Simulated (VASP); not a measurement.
# BN (P1) in VASP: further runs

BN is run at these levels: PBE; tasks: single point.

Everything below comes from runs of VASP 6.6.1. Logs are shortened: lines on timing, memory, paths and dates and some standing lists are left out, and cuts for length are marked.

### Step 1. The cell of the first run

The typed cell holds 12 atoms: a = 2.555 Å, b = 2.555 Å, c = 12.684 Å, α = 88.85°, β = 87.69°, γ = 60.00°.

### Step 2. Single point, PBE (the part above a cut slid along it)

Input file INCAR:

```
PREC = Accurate ; ENCUT = 520
EDIFF = 1E-6 ; ISMEAR = 0
SIGMA = 0.05 ; LREAL = F
LASPH = T ; NELM = 60
ALGO = Normal ; ISIF = 2
LWAVE = F ; LCHARG = T
GGA = PE ; LELF = T
LVHAR = T ; NBANDS = 36
```

Input file KPOINTS:

```
Automatic mesh
0
Gamma
  10 10 2
```

Input file POSCAR:

```
BN
1.0
   -2.5545800960      0.0000000000      0.0000000000
   -1.2772900480     -2.2123312592      0.0000000000
   -0.5109160192      0.0000000000     12.6735436055
B N
6 6
Direct
    0.6541829430      0.6666666667      0.0624186182
    0.5875162764      0.6666666667      0.3957519516
    0.5208496097      0.6666666667      0.7290852849
    0.1541829430      0.3333333333      0.8957519516
    0.2875162764      0.3333333333      0.2290852849
    0.2208496097      0.3333333333      0.5624186182
    0.4791570570      0.6666666667      0.9375480484
    0.6124903903      0.6666666667      0.2708813818
    0.5458237236      0.6666666667      0.6042147151
    0.1791570570      0.3333333333      0.7708813818
    0.3124903903      0.3333333333      0.1042147151
    0.2458237236      0.3333333333      0.4375480484
```

Potentials or basis: VASP PAW PBE potentials, release 64 (B, N).

Run with:

```console
$ cat potpaw_PBE.64/B/POTCAR potpaw_PBE.64/N/POTCAR > POTCAR
$ mpirun -np 1 vasp_std > vasp.out
```

OUTCAR:

```text
PREC = Accurate
   ENCUT = 520
   EDIFF = 1E-6
   ISMEAR = 0
   LREAL = F
   LASPH = T
   NELM = 60
   ISIF = 2
   GGA = PE

 ion  position               nearest neighbor table
   1  0.654  0.667  0.062-  11 1.57  11 1.57  11 1.57   7 1.66
   2  0.588  0.667  0.396-  12 1.57  12 1.57  12 1.57   8 1.58
   3  0.521  0.667  0.729-  10 1.57  10 1.57  10 1.57   9 1.58
   4  0.154  0.333  0.896-   7 1.57   7 1.57   7 1.57  10 1.58
   5  0.288  0.333  0.229-   8 1.57   8 1.57   8 1.57  11 1.58
   6  0.221  0.333  0.562-   9 1.57   9 1.57   9 1.57  12 1.58
   7  0.479  0.667  0.938-   4 1.57   4 1.57   4 1.57   1 1.66
   8  0.612  0.667  0.271-   5 1.57   5 1.57   5 1.57   2 1.58
   9  0.546  0.667  0.604-   6 1.57   6 1.57   6 1.57   3 1.58
  10  0.179  0.333  0.771-   3 1.57   3 1.57   3 1.57   4 1.58
  11  0.312  0.333  0.104-   1 1.57   1 1.57   1 1.57   5 1.58
  12  0.246  0.333  0.438-   2 1.57   2 1.57   2 1.57   6 1.58

  LATTYP: Found a base centered monoclinic cell.
 ALAT       =     2.5545800960
 B/A-ratio  =     1.7320508076
 C/A-ratio  =     4.9651360995
 COS(beta)  =    -0.0402808696

  Lattice vectors:

 A1 = (   1.2772900480,  -2.2123312592,   0.0000000000)
 A2 = (   1.2772900480,   2.2123312592,   0.0000000000)
 A3 = (  -0.5109160192,   0.0000000000,  12.6735436055)

Analysis of symmetry for initial positions (statically):
=====================================================================
 Subroutine PRICEL returns:
 Original cell was already a primitive cell.

 Routine SETGRP: Setting up the symmetry group for a
 base centered monoclinic supercell.

 Subroutine GETGRP returns: Found  1 space group operations
 (whereof  1 operations were pure point group operations)
 out of a pool of  4 trial point group operations.

The static configuration has the point symmetry C_1 .

Analysis of symmetry for dynamics (positions and initial velocities):
=====================================================================
 Subroutine PRICEL returns:
 Original cell was already a primitive cell.

 Routine SETGRP: Setting up the symmetry group for a
 base centered monoclinic supercell.

 Subroutine GETGRP returns: Found  1 space group operations
 (whereof  1 operations were pure point group operations)
 out of a pool of  4 trial point group operations.

The dynamic configuration has the point symmetry C_1 .

 Subroutine INISYM returns: Found  1 space group operations
[... 127 lines left out ...]
   PSTRESS=    0.0 pullay stress
   NELECT =      48.0000    total number of electrons
   NUPDOWN=      -1.0000    fix difference up-down
   EMIN   =  10.00;   EMAX   =-10.00  energy-range for DOS
   EFERMI =   0.00;   METHOD = LEGACY
   ISMEAR =     0;   SIGMA  =   0.05  broadening in eV -4-tet -1-fermi 0-gaus
   EFERMI_NEDOS =   21; number of points for ismear=-14 and -15
   IALGO  =     38    algorithm
   IMIX   =      4    mixing-type and parameters
     AMIX     =   0.40;   BMIX     =  1.00
     AMIX_MAG =   1.60;   BMIX_MAG =  1.00
  volume/ion in A,a.u.               =       5.97        40.28
  Fermi-wavevector in a.u.,A,eV,Ry     =   1.432625  2.707270 27.924811  2.052416
  Thomas-Fermi vector in A             =   2.552232
   LORBIT       =      0    0 simple, 1 ext, 2 COOP (PROOUT), +10 PAW based schemes
   GGA     = PE    functional components
   LHFCALC =     F    Hartree Fock is set to
   AEXX    =    0.0000 exact exchange contribution
   IVDW    =     0    specifies the selected vdW correction
   LEPSILON=     F    determine dielectric tensor
   LRPA    =     F    only Hartree local field effects (RPA)
 non-spin polarized calculation
 Gauss-broadening in eV      SIGMA  =   0.05
  energy-cutoff  :      520.00
  volume of cell :       71.63
 maximum number of plane-waves:      1950
   NGX =  9   NGY =  9   NGZ = 47

 number of electron      47.9999995 magnetization

 Free energy of the ion-electron system (eV)
  ---------------------------------------------------
  ext. energy  EPLUGINS =         0.00000000
  ---------------------------------------------------
  free energy    TOTEN  =      -103.76257477 eV

  energy without entropy =     -103.76257477  energy(sigma->0) =     -103.76257477

 E-fermi :   7.8900     XC(G=0): -12.7727

 val. band max:        7.6035675519   @ k =   0.0000   0.0000   0.0000
 cond. band min:      12.5579687410   @ k =   0.5000   0.0000  -0.0000
 fundamental gap:      4.9544011890
 Fermi energy:         7.8900072163

 k-point     1 :       0.0000    0.0000    0.0000
  band No.  band energies     occupation
      1     -12.8562      2.00000
      2     -12.2177      2.00000
      3     -12.1518      2.00000
      4     -10.3989      2.00000
      5     -10.3283      2.00000
      6      -8.7178      2.00000
[... 925 lines left out ...]
     35      18.5699      0.00000
     36      18.6814      0.00000

 [... further k-points ...]

------------------------ aborting loop because EDIFF is reached ----------------------------------------

  FORCE on cell =-STRESS in cart. coord.  units (eV):
  Direction    XX          YY          ZZ          XY          YZ          ZX
  --------------------------------------------------------------------------------------
  -------------------------------------------------------------------------------------
  Total       -1.2458653      0.3505255      1.0851413      0.5728819      0.6831664      5.2884780
  in kB      -27.8685214      7.8408378     24.2733181     12.8146851     15.2816185    118.2969480
  external PRESSURE =       1.4152115 kB  Pullay stress =       0.0000000 kB

 VOLUME and BASIS-vectors are now :
 -----------------------------------------------------------------------------
  energy-cutoff  :      520.00
  volume of cell :       71.63
      direct lattice vectors                 reciprocal lattice vectors
    -2.554580096  0.000000000  0.000000000    -0.391453766  0.226005937 -0.015780906
    -1.277290048 -2.212331259  0.000000000     0.000000000 -0.452011875  0.000000000
    -0.510916019  0.000000000 12.673543606     0.000000000  0.000000000  0.078904530

 POSITION                                       TOTAL-FORCE (eV/Angst)
 -----------------------------------------------------------------------------------
     -2.55458     -1.47489      0.79107         2.358968     -0.067633     -0.011170
     -2.55458     -1.47489      5.01558         0.002185      0.003961      0.060192
     -2.55458     -1.47489      9.24009        -0.023819     -0.002457      0.063752
     -1.27729     -0.73744     11.35235        -0.118027      0.196836     -0.001071
     -1.27729     -0.73744      2.90332         0.148727      0.062581      0.115996
     -1.27729     -0.73744      7.12784        -0.001155      0.000012      0.058381
     -2.55458     -1.47489     11.88206        -2.475816     -0.444702     -0.177736
     -2.55458     -1.47489      3.43303         0.007704      0.009719     -0.053243
     -2.55458     -1.47489      7.65754        -0.002403     -0.000144     -0.061128
     -1.27729     -0.73744      9.76980        -0.139106     -0.018699     -0.128680
     -1.27729     -0.73744      1.32077         0.241720      0.260484      0.193051
     -1.27729     -0.73744      5.54528         0.001022      0.000042     -0.058345
 -----------------------------------------------------------------------------------
    total drift:                                0.000179      0.000038      0.000605

  FREE ENERGIE OF THE ION-ELECTRON SYSTEM (eV)
  ---------------------------------------------------
  free  energy   TOTEN  =      -103.7625747742 eV

  energy  without entropy=     -103.7625747742  energy(sigma->0) =     -103.76257477
```

stdout:

```text
POSCAR found type information on POSCAR B N
 POSCAR found :  2 types and      12 ions
 scaLAPACK will be used
 LDA part: xc-table for (Slater+PW92), standard interpolation
 POSCAR, INCAR and KPOINTS ok, starting setup
 FFT: planning ... GRIDC
 FFT: planning ... GRID_SOFT
 FFT: planning ... GRID
 WAVECAR not read
 entering main loop
```

It took 3.9 min on 1 thread of Intel Xeon Platinum 8488C (Sapphire Rapids), shared host; peak memory 0.3 GiB.

What came out:

```
Free energy            : -103.7626 eV
Pressure               : 0.1 GPa
Largest force          : 2.522 eV/Å
Band gap on the k mesh : 4.95 eV (least direct gap 7.09 eV)
```

Forces on the atoms (eV/Å):
```
B    2.359 -0.068 -0.011
B    0.002  0.004  0.060
B   -0.024 -0.002  0.064
B   -0.118  0.197 -0.001
B    0.149  0.063  0.116
B   -0.001  0.000  0.058
N   -2.476 -0.445 -0.178
N    0.008  0.010 -0.053
N   -0.002  0.000 -0.061
N   -0.139 -0.019 -0.129
N    0.242  0.260  0.193
N    0.001  0.000 -0.058
```

Stress tensor (GPa, compression positive):
```
-2.79  1.28 11.83
 1.28  0.78  1.53
11.83  1.53  2.43
```

Caveat: the cell differs from its parent crystal (the part above a cut slid along it); the stress differs along the axes, from -3 to 2 GPa; forces of over 1 eV/Å act on the atoms, so gaps and moduli don't describe the material at rest. A k mesh can miss the band edges.

### Step 3. Single point, PBE (the part above a cut slid along it)

Input file INCAR:

```
SYSTEM = BN
PREC = Accurate
ENCUT = 520
EDIFF = 1E-6
ISMEAR = 0
SIGMA = 0.05
LREAL = .FALSE.
LASPH = .TRUE.
NELM = 60
ALGO = Normal
ISIF = 2
LWAVE = .FALSE.
LCHARG = .FALSE.
GGA = PE
NBANDS = 36
```

Input file KPOINTS:

```
regular mesh
0
G
  10 10 2
  0 0 0
```

Input file POSCAR:

```
BN
1.0
   -2.5545800960      0.0000000000      0.0000000000
   -1.2772900480     -2.2123312592      0.0000000000
   -1.0218320384      0.0000000000     12.6735436055
B N
6 6
Direct
    0.6416992194      0.6666666667      0.0624186182
    0.5083658860      0.6666666667      0.3957519516
    0.3750325527      0.6666666667      0.7290852849
   -0.0249674473      0.3333333333      0.8957519516
    0.2416992194      0.3333333333      0.2290852849
    0.1083658860      0.3333333333      0.5624186182
    0.2916474473      0.6666666667      0.9375480484
    0.5583141140      0.6666666667      0.2708813818
    0.4249807806      0.6666666667      0.6042147151
    0.0249807806      0.3333333333      0.7708813818
    0.2916474473      0.3333333333      0.1042147151
    0.1583141140      0.3333333333      0.4375480484
```

Potentials or basis: VASP PAW PBE potentials, release 64 (B, N).

Run with:

```console
$ cat potpaw_PBE.64/B/POTCAR potpaw_PBE.64/N/POTCAR > POTCAR
$ mpirun -np 1 vasp_std > vasp.out
```

OUTCAR:

```text
SYSTEM = BN
   PREC = Accurate
   ENCUT = 520
   EDIFF = 1E-6
   ISMEAR = 0
   LREAL = .FALSE.
   LASPH = .TRUE.
   NELM = 60
   ISIF = 2
   GGA = PE

 ion  position               nearest neighbor table
   1  0.642  0.667  0.062-  11 1.57  11 1.57  11 1.57   7 1.88
   2  0.508  0.667  0.396-  12 1.57  12 1.57  12 1.57   8 1.58
   3  0.375  0.667  0.729-  10 1.57  10 1.57  10 1.57   9 1.58
   4  0.975  0.333  0.896-   7 1.57   7 1.57   7 1.57  10 1.58
   5  0.242  0.333  0.229-   8 1.57   8 1.57   8 1.57  11 1.58
   6  0.108  0.333  0.562-   9 1.57   9 1.57   9 1.57  12 1.58
   7  0.292  0.667  0.938-   4 1.57   4 1.57   4 1.57   1 1.88
[... 1169 lines left out ...]
  energy-cutoff  :      520.00
  volume of cell :       71.63
      direct lattice vectors                 reciprocal lattice vectors
    -2.554580096  0.000000000  0.000000000    -0.391453766  0.226005937 -0.031561812
    -1.277290048 -2.212331259  0.000000000     0.000000000 -0.452011875  0.000000000
    -1.021832038  0.000000000 12.673543606     0.000000000  0.000000000  0.078904530

 POSITION                                       TOTAL-FORCE (eV/Angst)
 -----------------------------------------------------------------------------------
     -2.55458     -1.47489      0.79107         2.239449     -0.178331      0.831536
     -2.55458     -1.47489      5.01558         0.001653      0.017923      0.159383
     -2.55458     -1.47489      9.24009        -0.024017     -0.006104      0.180027
     -3.83187     -0.73744     11.35235        -0.060860      0.607314     -0.008021
     -1.27729     -0.73744      2.90332         0.134777      0.247580      0.323501
     -1.27729     -0.73744      7.12784        -0.001165     -0.000184      0.155566
     -2.55458     -1.47489     11.88206        -2.475760     -1.539502     -1.550902
     -2.55458     -1.47489      3.43303         0.010234      0.040536     -0.139823
     -2.55458     -1.47489      7.65754        -0.002904     -0.001013     -0.164643
     -1.27729     -0.73744      9.76980        -0.141363     -0.081992     -0.382342
     -1.27729     -0.73744      1.32077         0.318994      0.892017      0.752140
     -1.27729     -0.73744      5.54528         0.000962      0.001757     -0.156423
 -----------------------------------------------------------------------------------
    total drift:                                0.000032      0.000035     -0.000131

  FREE ENERGIE OF THE ION-ELECTRON SYSTEM (eV)
  ---------------------------------------------------
  free  energy   TOTEN  =      -102.1289560414 eV

  energy  without entropy=     -102.1289560414  energy(sigma->0) =     -102.12895604
```

stdout:

```text
POSCAR found type information on POSCAR B N
 POSCAR found :  2 types and      12 ions
 scaLAPACK will be used
 LDA part: xc-table for (Slater+PW92), standard interpolation
 POSCAR, INCAR and KPOINTS ok, starting setup
 FFT: planning ... GRIDC
 FFT: planning ... GRID_SOFT
 FFT: planning ... GRID
 WAVECAR not read
 entering main loop
```

Wall time 3.9 min (1 thread of Intel Xeon Platinum 8488C (Sapphire Rapids), shared host); peak memory 0.3 GiB.

Results:

- Free energy: -102.1290 eV
- Pressure: 1.1 GPa
- Largest force: 3.302 eV/Å
- Band gap on the k mesh: 2.88 eV (least direct gap 3.99 eV)

Forces on the atoms (eV/Å):
```
B    2.239 -0.178  0.832
B    0.002  0.018  0.159
B   -0.024 -0.006  0.180
B   -0.061  0.607 -0.008
B    0.135  0.248  0.324
B   -0.001  0.000  0.156
N   -2.476 -1.540 -1.551
N    0.010  0.041 -0.140
N   -0.003 -0.001 -0.165
N   -0.141 -0.082 -0.382
N    0.319  0.892  0.752
N    0.001  0.002 -0.156
```

Caveat: the cell differs from its parent crystal (the part above a cut slid along it); the stress differs along the axes, from -9 to 11 GPa; forces of over 1 eV/Å act on the atoms, so gaps and moduli don't describe the material at rest. A k mesh can miss the band edges.
